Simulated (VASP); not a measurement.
**In3TeMo3: single point with PBE**

Crystal: In3TeMo3.

```
In Te Mo
1.0
     5.48227    0.00000    0.00000
     0.00000    5.48227    0.00000
     0.00000    0.00000    5.48227
In Te Mo
3 1 3
Direct
  0.00000 0.50000 0.50000
  0.50000 0.00000 0.50000
  0.50000 0.50000 0.00000
  0.00000 0.00000 0.00000
  0.50000 0.00000 0.00000
  0.00000 0.50000 0.00000
  0.00000 0.00000 0.50000
```

| Property | Result |
| --- | --- |
| Program | VASP 6.6.1 |
| Task | single point |
| Functional | PBE |
| Potentials or basis | VASP PAW PBE potentials, release 64 (In_d, Te, Mo_sv) |
| Cutoff | 500 eV |
| k mesh | 3 × 3 × 3 |
| Occupations | gaussian, width 0.2 eV |
| Spin | no spin polarisation |

```json
{
  "Pressure": "-0.4 GPa",
  "Band gap on the k mesh": "zero (an odd number of electrons rules out a gap without spin polarisation)"
}
```

Levels at points of the mesh, in eV from the Fermi level:
```
           k point  band 41  band 42  band 43  band 44  band 45  band 46
(0.00, 0.00, 0.00)    -0.16    -0.16     0.03     0.03     0.03     0.53
```

Wall time 75 s on 1 thread of Intel Xeon 8259CL, on a shared host, peak memory 0.26 GiB.

Caveat: the k points lie up to 0.38 Å⁻¹ apart, too coarse for converged energies and pressures of a metal; spin-orbit coupling is left out, which moves the levels of the heavy elements.
